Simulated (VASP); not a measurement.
# Mo (P6_3/mmc) in VASP: notebook

Mo is run at these levels: r2SCAN; tasks: single point, relaxation of cell and atoms.

Everything below comes from runs of VASP 6.6.1. Logs are shortened: lines on timing, memory, paths and dates and some standing lists are left out, and cuts for length are marked.

## (1) The cell of the first run

The structure is hexagonal, space group P6_3/mmc (No. 194). Conventional cell: a = 2.817 Å, b = 2.817 Å, c = 4.599 Å, α = 90.00°, β = 90.00°, γ = 120.00°. Mo (site symmetry -6m2) has 12 Mo at 2.82 Å within 3.7 Å.

This isn't the form of Mo at room conditions, which is bcc.

## (2) Single point, r2SCAN

POSCAR

```
Mo
1.0
    2.8170132392      0.0000000000      0.0000000000
   -1.4085066196      2.4396050279      0.0000000000
    0.0000000000      0.0000000000      4.5987271482
Mo
2
Direct
    0.3333333333      0.6666666667      0.2500000000
    0.6666666667      0.3333333333      0.7500000000
```

INCAR.step1

```
PREC = Accurate ; ENCUT = 550
ISMEAR = 0 ; SIGMA = 0.1
LREAL = False ; LASPH = True
NELM = 120 ; NBANDS = 21
GGA = PE ; ALGO = Normal
EDIFF = 1E-5 ; LWAVE = True
LCHARG = False ; GGA_COMPAT = False
```

INCAR.step2

```
PREC = Accurate ; ENCUT = 550
EDIFF = 1E-6 ; ISMEAR = 0
SIGMA = 0.1 ; LREAL = False
LASPH = True ; NELM = 120
ALGO = Normal ; ISIF = 2
LWAVE = False ; LCHARG = False
METAGGA = R2SCAN ; LMIXTAU = True
NBANDS = 21 ; ISTART = 1
GGA_COMPAT = False
```

KPOINTS

```
Automatic mesh
0
Gamma
  6 6 4
```

Potentials or basis: VASP PAW PBE potentials, release 64 (Mo_sv).

On the command line:

```sh
$ cat potpaw_PBE.64/Mo_sv/POTCAR > POTCAR
$ cp INCAR.step1 INCAR
$ mpirun -np 1 vasp_std > vasp.out
$ cp INCAR.step2 INCAR
$ mpirun -np 1 vasp_std > vasp.out
```

OUTCAR:

```text
PREC = Accurate
   ENCUT = 550
   EDIFF = 1E-6
   ISMEAR = 0
   LREAL = False
   LASPH = True
   NELM = 120
   ISIF = 2
   METAGGA = R2SCAN
   ISTART = 1

 ion  position               nearest neighbor table
   1  0.333  0.667  0.250-   2 2.82   2 2.82   2 2.82   2 2.82   2 2.82   2 2.82
   2  0.667  0.333  0.750-   1 2.82   1 2.82   1 2.82   1 2.82   1 2.82   1 2.82

  LATTYP: Found a hexagonal cell.
 ALAT       =     2.8170132392
 C/A-ratio  =     1.6324833282

  Lattice vectors:

 A1 = (   2.8170132392,   0.0000000000,   0.0000000000)
 A2 = (  -1.4085066196,   2.4396050279,   0.0000000000)
 A3 = (   0.0000000000,   0.0000000000,   4.5987271482)

Analysis of symmetry for initial positions (statically):
=====================================================================
 Subroutine PRICEL returns:
 Original cell was already a primitive cell.

 Routine SETGRP: Setting up the symmetry group for a
 hexagonal supercell.

 Subroutine GETGRP returns: Found 24 space group operations
 (whereof 12 operations were pure point group operations)
 out of a pool of 24 trial point group operations.

The static configuration has the point symmetry D_3d.
 The point group associated with its full space group is D_6h.

Analysis of symmetry for dynamics (positions and initial velocities):
=====================================================================
 Subroutine PRICEL returns:
 Original cell was already a primitive cell.

 Routine SETGRP: Setting up the symmetry group for a
 hexagonal supercell.

 Subroutine GETGRP returns: Found 24 space group operations
 (whereof 12 operations were pure point group operations)
 out of a pool of 24 trial point group operations.

The dynamic configuration has the point symmetry D_3d.
 The point group associated with its full space group is D_6h.

 Subroutine INISYM returns: Found 24 space group operations
 (whereof 12 operations are pure point group operations),
 and found     1 'primitive' translations

----------------------------------------------------------------------------------------

                                     Primitive cell

  volume of cell :      31.6043

  direct lattice vectors                    reciprocal lattice vectors
     2.817013239  0.000000000  0.000000000     0.354985907  0.204951209  0.000000000
    -1.408506620  2.439605028  0.000000000     0.000000000  0.409902418  0.000000000
     0.000000000  0.000000000  4.598727148     0.000000000  0.000000000  0.217451475

  length of vectors
     2.817013239  2.817013239  4.598727148     0.409902418  0.409902418  0.217451475

  position of ions in fractional coordinates (direct lattice)
     0.333333333  0.666666667  0.250000000
     0.666666667  0.333333333  0.750000000

  ion indices of the primitive-cell ions
   primitive index   ion index
                 1           1
                 2           2

----------------------------------------------------------------------------------------

 KPOINTS: Automatic mesh

Automatic generation of k-mesh.
 Grid dimensions read from file:
 generate k-points for:    6    6    4

 Generating k-lattice:

  Cartesian coordinates                     Fractional coordinates (reciprocal lattice)
     0.059164318  0.034158535  0.000000000     0.166666667  0.000000000  0.000000000
     0.000000000  0.068317070  0.000000000     0.000000000  0.166666667  0.000000000
     0.000000000  0.000000000  0.054362869     0.000000000  0.000000000  0.250000000

  Length of vectors
     0.068317070  0.068317070  0.054362869

  Shift w.r.t. Gamma in fractional coordinates (k-lattice)
     0.000000000  0.000000000  0.000000000

 Subroutine IBZKPT returns following result:
 ===========================================

 Found     21 irreducible k-points:

 Following reciprocal coordinates:
            Coordinates               Weight
  0.000000  0.000000  0.000000      1.000000
  0.166667 -0.000000  0.000000      6.000000
  0.333333 -0.000000  0.000000      6.000000
  0.500000  0.000000  0.000000      3.000000
  0.166667  0.166667  0.000000      6.000000
  0.333333  0.166667  0.000000     12.000000
[... 13 lines left out ...]
  0.333333  0.166667  0.500000     12.000000
  0.333333  0.333333  0.500000      2.000000
   k-points           NKPTS =     21   k-points in BZ     NKDIM =     21   number of bands    NBANDS=     21
   number of dos      NEDOS =    301   number of ions     NIONS =      2
   total plane-waves  NPLWV =  20736
   dimension x,y,z NGX =    24 NGY =   24 NGZ =   36
   dimension x,y,z NGXF=    48 NGYF=   48 NGZF=   72
   ions per type =               2
   NGX,Y,Z   is equivalent  to a cutoff of  14.16, 14.16, 13.01 a.u.
   NGXF,Y,Z  is equivalent  to a cutoff of  28.33, 28.33, 26.03 a.u.
 SYSTEM =  unknown system
   PREC   = accura    normal or accurate (medium, high low for compatibility)
   ISTART =      1    job   : 0-new  1-cont  2-samecut
   ICHARG =      0    charge: 1-file 2-atom 10-const
   ISPIN  =      1    spin polarized calculation?
   LNONCOLLINEAR =      F non collinear calculations
   LSORBIT =      F    spin-orbit coupling
   LASPH  =      T    aspherical Exc in radial PAW
   ENCUT  =  550.0 eV  40.42 Ry    6.36 a.u.   5.39  5.39  8.79*2*pi/ulx,y,z
   NELM   =    120;   NELMIN=  2; NELMDL=  0     # of ELM steps
   EDIFF  = 0.1E-05   stopping-criterion for ELM
   LREAL  =      F    real-space projection
   EDIFFG = 0.1E-04   stopping-criterion for IOM
   NSW    =      0    number of steps for IOM
   IBRION =     -1    ionic relax: 0-MD 1-quasi-New 2-CG
   NFREE  =      0    steps in history (QN), initial steepest desc. (CG)
   ISIF   =      2    stress and relaxation
   ISYM   =      2    0-nonsym 1-usesym 2-fastsym
   POTIM  = 0.5000    time-step for ionic-motion
   TEBEG  =    0.0;   TEEND  =   0.0 temperature during run
   PSTRESS=    0.0 pullay stress
   NELECT =      28.0000    total number of electrons
   NUPDOWN=      -1.0000    fix difference up-down
   EMIN   =  10.00;   EMAX   =-10.00  energy-range for DOS
   EFERMI =   0.00;   METHOD = LEGACY
   ISMEAR =     0;   SIGMA  =   0.10  broadening in eV -4-tet -1-fermi 0-gaus
   EFERMI_NEDOS =   21; number of points for ismear=-14 and -15
   IALGO  =     38    algorithm
   IMIX   =      4    mixing-type and parameters
     AMIX     =   0.40;   BMIX     =  1.00
     AMIX_MAG =   1.60;   BMIX_MAG =  1.00
  volume/ion in A,a.u.               =      15.80       106.64
  Fermi-wavevector in a.u.,A,eV,Ry     =   1.572336  2.971285 33.636895  2.472242
  Thomas-Fermi vector in A             =   2.673786
   LORBIT       =      0    0 simple, 1 ext, 2 COOP (PROOUT), +10 PAW based schemes
   METAGGA = R2SCAN    functional components
   LHFCALC =     F    Hartree Fock is set to
   AEXX    =    0.0000 exact exchange contribution
   IVDW    =     0    specifies the selected vdW correction
   LEPSILON=     F    determine dielectric tensor
   LRPA    =     F    only Hartree local field effects (RPA)
 non-spin polarized calculation
 Gauss-broadening in eV      SIGMA  =   0.10
  energy-cutoff  :      550.00
  volume of cell :       31.60
 maximum number of plane-waves:       966
 NGX is ok and might be reduce to    24

 number of electron      28.0000003 magnetization

 Free energy of the ion-electron system (eV)
  ---------------------------------------------------
  ext. energy  EPLUGINS =         0.00000000
  ---------------------------------------------------
  free energy    TOTEN  =       -51.03288478 eV

  energy without entropy =      -51.01327693  energy(sigma->0) =      -51.02308085

 E-fermi :  11.9783     XC(G=0): -14.5387

 val. band max:       11.9379023632   @ k =   0.1667  -0.0000   0.5000
 cond. band min:      11.9853103646   @ k =   0.1667   0.1667   0.2500
 fundamental gap:      0.0474080014
 Fermi energy:        11.9783255408

 k-point     1 :       0.0000    0.0000    0.0000
  band No.  band energies     occupation
      1     -50.6587      2.00000
      2     -50.3944      2.00000
      3     -24.6393      2.00000
      4     -23.3869      2.00000
      5     -23.3869      2.00000
      6     -23.1981      2.00000
[... 13 lines left out ...]
     20      15.6763      0.00000
     21      23.5326      0.00000

 k-point     2 :       0.1667   -0.0000    0.0000
  band No.  band energies     occupation
      1     -50.6002      2.00000
      2     -50.3666      2.00000
      3     -24.5147      2.00000
      4     -23.6769      2.00000
      5     -23.4900      2.00000
      6     -23.4752      2.00000
[... 13 lines left out ...]
     20      18.7742      0.00000
     21      23.3422      0.00000

 k-point     3 :       0.3333   -0.0000    0.0000
  band No.  band energies     occupation
      1     -50.4725      2.00000
      2     -50.3196      2.00000
      3     -24.2487      2.00000
      4     -24.2112      2.00000
      5     -24.0328      2.00000
      6     -23.6385      2.00000
[... 13 lines left out ...]
     20      22.5932      0.00000
     21      22.6334      0.00000

 k-point     4 :       0.5000    0.0000    0.0000
  band No.  band energies     occupation
      1     -50.3948      2.00000
      2     -50.3088      2.00000
      3     -24.5285      2.00000
      4     -24.2884      2.00000
      5     -23.9856      2.00000
      6     -23.7159      2.00000
[... 13 lines left out ...]
     20      19.7309      0.00000
     21      23.8937      0.00000

 k-point     5 :       0.1667    0.1667    0.0000
  band No.  band energies     occupation
      1     -50.5066      2.00000
      2     -50.3295      2.00000
      3     -24.2982      2.00000
      4     -23.9858      2.00000
      5     -23.9639      2.00000
      6     -23.5816      2.00000
[... 13 lines left out ...]
     20      21.8710      0.00000
     21      22.9829      0.00000
[... 310 lines left out ...]
     20      17.1369      0.00000
     21      23.9643      0.00000

 k-point    19 :       0.1667    0.1667    0.5000
  band No.  band energies     occupation
      1     -50.4186      2.00000
      2     -50.4186      2.00000
      3     -24.2033      2.00000
      4     -24.2033      2.00000
      5     -23.6147      2.00000
      6     -23.6147      2.00000
[... 13 lines left out ...]
     20      16.1029      0.00000
     21      27.3723      0.00000

 k-point    20 :       0.3333    0.1667    0.5000
  band No.  band energies     occupation
      1     -50.3518      2.00000
      2     -50.3518      2.00000
      3     -24.4612      2.00000
      4     -24.4612      2.00000
      5     -23.7863      2.00000
      6     -23.7863      2.00000
[... 13 lines left out ...]
     20      18.6136      0.00000
     21      25.1088      0.00000

 k-point    21 :       0.3333    0.3333    0.5000
  band No.  band energies     occupation
      1     -50.3295      2.00000
      2     -50.3295      2.00000
      3     -24.3557      2.00000
      4     -24.3557      2.00000
      5     -24.0733      2.00000
      6     -24.0733      2.00000
[... 13 lines left out ...]
     20      21.9701      0.00000
     21      24.3821      0.00000

------------------------ aborting loop because EDIFF is reached ----------------------------------------

  FORCE on cell =-STRESS in cart. coord.  units (eV):
  Direction    XX          YY          ZZ          XY          YZ          ZX
  --------------------------------------------------------------------------------------
  -------------------------------------------------------------------------------------
  Total        0.1768460      0.1768460      0.1922985      0.0000000      0.0000000      0.0000000
  in kB        8.9651944      8.9651944      9.7485569      0.0000000      0.0000000      0.0000000
  external PRESSURE =       9.2263153 kB  Pullay stress =       0.0000000 kB

 VOLUME and BASIS-vectors are now :
 -----------------------------------------------------------------------------
  energy-cutoff  :      550.00
  volume of cell :       31.60
      direct lattice vectors                 reciprocal lattice vectors
     2.817013239  0.000000000  0.000000000     0.354985907  0.204951209  0.000000000
    -1.408506620  2.439605028  0.000000000     0.000000000  0.409902418  0.000000000
     0.000000000  0.000000000  4.598727148     0.000000000  0.000000000  0.217451475

 POSITION                                       TOTAL-FORCE (eV/Angst)
 -----------------------------------------------------------------------------------
     -0.00000      1.62640      1.14968         0.000000     -0.000000      0.000000
      1.40851      0.81320      3.44905        -0.000000      0.000000      0.000000
 -----------------------------------------------------------------------------------
    total drift:                               -0.000000      0.000000     -0.000000

  FREE ENERGIE OF THE ION-ELECTRON SYSTEM (eV)
  ---------------------------------------------------
  free  energy   TOTEN  =       -51.0328847764 eV

  energy  without entropy=      -51.0132769290  energy(sigma->0) =      -51.02308085
```

It took 33 s on 1 thread of Intel Xeon 6975P-C (Granite Rapids), shared host; peak memory 0.16 GiB.

Results:

```
Free energy            : -51.0329 eV
Pressure               : 0.9 GPa
Band gap on the k mesh : zero (bands 14 and 15 overlap by 1.93 eV)
```

Stress tensor (GPa, compression positive):
```
0.90 0.00 0.00
0.00 0.90 0.00
0.00 0.00 0.97
```

Caveat: the k points lie up to 0.43 Å⁻¹ apart, too coarse for converged energies and pressures of a metal; the PAW data sets were made with another functional, which shifts forces and pressure a little.

## (3) Single point, r2SCAN

This run uses another cell than the first one, of 15.92 Å³/atom.

POSCAR

```
Mo
1.0
    2.7360660955      0.0000000000      0.0000000000
   -1.3680330477      2.3695027451      0.0000000000
    0.0000000000      0.0000000000      4.9098741954
Mo
2
Direct
    0.3333333333      0.6666666667      0.2500000000
    0.6666666667      0.3333333333      0.7500000000
```

INCAR.step1

```
PREC     = Accurate       # precision mode
ENCUT    = 550            # plane-wave cutoff, eV
ISMEAR   = 0              # smearing method
SIGMA    = 0.1            # smearing width, eV
LREAL    = False          # projectors in reciprocal space
LASPH    = True           # aspherical terms in the spheres
NELM     = 120            # most SCF steps
NBANDS   = 21             # bands
GGA      = PE             # functional
ALGO     = Normal         # electronic algorithm
EDIFF    = 1E-5           # SCF threshold, eV
LWAVE    = True           # write WAVECAR
LCHARG   = False          # write CHGCAR
GGA_COMPAT= False
```

INCAR.step2

```
PREC     = Accurate       # precision mode
ENCUT    = 550            # plane-wave cutoff, eV
EDIFF    = 1E-6           # SCF threshold, eV
ISMEAR   = 0              # smearing method
SIGMA    = 0.1            # smearing width, eV
LREAL    = False          # projectors in reciprocal space
LASPH    = True           # aspherical terms in the spheres
NELM     = 120            # most SCF steps
ALGO     = Normal         # electronic algorithm
ISIF     = 2              # what is computed and relaxed
LWAVE    = False          # write WAVECAR
LCHARG   = False          # write CHGCAR
METAGGA  = R2SCAN         # meta-GGA
LMIXTAU  = True         
NBANDS   = 21             # bands
ISTART   = 1            
GGA_COMPAT= False
```

KPOINTS

```
regular mesh
0
Gamma
  9 9 4
```

Potentials or basis: VASP PAW PBE potentials, release 64 (Mo_sv).

On the command line:

```sh
$ cat potpaw_PBE.64/Mo_sv/POTCAR > POTCAR
$ cp INCAR.step1 INCAR
$ mpirun -np 1 vasp_std > vasp.out
$ cp INCAR.step2 INCAR
$ mpirun -np 1 vasp_std > vasp.out
```

It took 50 s on 1 thread of Intel Xeon 6975P-C (Granite Rapids), shared host; peak memory 0.17 GiB.

Results (log left out):

- Free energy: -51.1836 eV
- Pressure: 1.0 GPa
- Band gap on the k mesh: zero (bands 14 and 15 overlap by 2.07 eV)

Stress tensor (GPa, compression positive):
```
1.03 0.00 0.00
0.00 1.03 0.00
0.00 0.00 0.92
```

Levels at points of the mesh, in eV from the Fermi level:
```tsv
k point	band 11	band 12	band 13	band 14	band 15	band 16	band 17	band 18
(0.00, 0.00, 0.00)	-2.08	-0.76	-0.76	-0.26	-0.26	0.30	1.62	1.62
(0.00, 0.00, 0.50)	-2.25	-2.25	-0.71	-0.71	-0.71	-0.71	2.88	2.88
```

Caveat: the PAW data sets were made with another functional, which shifts forces and pressure a little.

[end of part 1 of 3]

The gap in the log of VASP goes by the Fermi energy; the results here count the filled bands.